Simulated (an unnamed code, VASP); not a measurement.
# LiCl in VASP and in the unnamed code

```
CELL_PARAMETERS angstrom
4.75833 -3.43477 0.00000
4.75833 3.43477 0.00000
0.00000 0.00000 3.44340
ATOMIC_POSITIONS crystal
Li 0.50000 0.50000 0.00000
Li 0.00000 0.00000 0.00000
Cl 0.75000 0.25000 0.49701
Cl 0.25000 0.75000 0.50299
```

Change from the starting cell: ordered vacancies on the cation sites of cuprite (Cmme, No. 67).

Alike in both runs: functional PBE; k mesh 4 × 4 × 4; occupations gaussian, width 0.1 eV; no spin polarisation.

The unnamed code relaxed the structure, and its values are those at the end. VASP's run is a single point on that final structure, the one shown.

```csv
,VASP,unnamed code
version,VASP 6.6.1,unnamed code
potentials or method,"VASP PAW PBE potentials, release 64 (Li_sv, Cl)","scalar-relativistic, plane waves, PAW"
plane-wave cutoff (eV),520,420
valence electrons in the cell,20,20
```

|  | VASP | unnamed code | unnamed code less VASP |
| --- | --- | --- | --- |
| gap on the k mesh at the Fermi level (eV) | 4.86 | 4.85 | -0.003 |
| least direct gap on the mesh (eV) | 4.87 | 4.87 | -0.003 |
| rms of the force components (eV/Å) | 0.005 | 0.005 | 0.0000 |

The k mesh is coarse, so the values compare programs but aren't converged. Noted on VASP's run: the cutoff is under 1.25 times that of the potentials, so the pressure is a little rough.

Time and hardware:

- unnamed code: 63 s of wall time on 1 thread of an Arm Neoverse V1, started by `dft run input.yaml --threads 1 --pin off --max-ram 2048MiB --backend cpu --events-out ev --progress --plain --runs-dir out`.

Each time is that of a single run on a shared host, so it is rough. The unnamed code's time covers its whole relaxation, of 18 steps. The unnamed code was a development build.
